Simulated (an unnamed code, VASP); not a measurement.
# Pt: VASP beside the unnamed code

The input INCAR:

```
PREC = Accurate ; ENCUT = 400
EDIFF = 1E-6 ; ISMEAR = 0
SIGMA = 0.1 ; LREAL = F
LASPH = T ; NELM = 120
ALGO = Normal ; ISIF = 2
LWAVE = F ; LCHARG = F
LDIPOL = T ; IDIPOL = 3
DIPOL = 0.5 0.5 0.500 ; GGA = PE
NBANDS = 33 ; GGA_COMPAT = F
NELMDL = -8
```

Contents of KPOINTS:

```
Automatic mesh
0
Gamma
  12 12 1
```

Contents of POSCAR:

```
Pt
1.0
    2.8072933478      0.0000000000      0.0000000000
   -1.4036466739      2.4311873550      0.0000000000
    0.0000000000      0.0000000000     19.1685816804
Pt
5
Direct
    0.6666666667      0.3333333333      0.2608435034
    0.3333333333      0.6666666667      0.3804217517
    0.0000000000      0.0000000000      0.5000000000
    0.6666666667      0.3333333333      0.6195782483
    0.3333333333      0.6666666667      0.7391564966
```

Input for the unnamed code:

```yaml
crystal:
  lattice:
    - [2.8072933478, 0.0, 0.0]
    - [-1.4036466739, 2.431187355, 0.0]
    - [0.0, 0.0, 19.1685816804]
  atoms:
    - { symbol: Pt, position: [0.6666666667, 0.3333333333, 0.2608435034] }
    - { symbol: Pt, position: [0.3333333333, 0.6666666667, 0.3804217517] }
    - { symbol: Pt, position: [0.0, 0.0, 0.5] }
    - { symbol: Pt, position: [0.6666666667, 0.3333333333, 0.6195782483] }
    - { symbol: Pt, position: [0.3333333333, 0.6666666667, 0.7391564966] }
basis:
  ecutwfc: 420
kpoints:
  mp_grid: { grid: [12, 12, 1] }
hamiltonian:
  xc: pbe
scf:
  occupations: { method: gaussian, width: 0.1 }
output:
  forces: true
  stress: true
  eigenvalues: true
efield:
  axis: 3
  dipole_correction: true
  ramp_width: 0.04
```

Alike in both runs: task single point; functional PBE; k mesh 12 × 12 × 1; occupations gaussian, width 0.1 eV; no spin polarisation.

|  | VASP | unnamed code |
| --- | --- | --- |
| version | VASP 6.6.1 | unnamed code |
| potentials or method | VASP PAW PBE potentials, release 64 (Pt) | scalar-relativistic, plane waves, PAW |
| plane-wave cutoff (eV) | 400 | 420 |
| valence electrons in the cell | 50 | 90 |

The unnamed code gave:

```
gap on the k mesh at the Fermi level (eV) : none
rms of the force components (eV/Å)        : 0.103
```

Question: What did VASP give for the same quantities?

Answer: gap on the k mesh at the Fermi level (eV): none; rms of the force components (eV/Å): 0.099.

Atom by atom the forces differ by 0.008 eV/Å (rms over components). A gap of «none» marks a metal or a gap that the smearing closes. VASP's potentials hold 50 valence electrons a cell and the unnamed code's 90, so a difference there can come from the potentials and not from the codes. The unnamed code's warnings: vacuum density over bound.

Neither program's run includes spin-orbit coupling.

Cost of the runs:

|  | VASP | unnamed code |
| --- | --- | --- |
| wall time | not given | 3.8 s |
| run on | 1 core | 2 threads |
| processor | Intel Xeon Platinum 8259CL (Skylake/Cascade Lake) | Intel Xeon Platinum 8581C (Emerald Rapids) |
| launch command | `mpirun -np 1 vasp_std > vasp.out` | `dft run input.yaml --threads 2 --pin off --max-ram 5632MiB --backend cpu --events-out ev --progress --plain --runs-dir out` |

Each run was timed once on a shared host, so it is rough. A time includes anything else that the run computed. The unnamed code was a development build. These times show the scale of the cost.
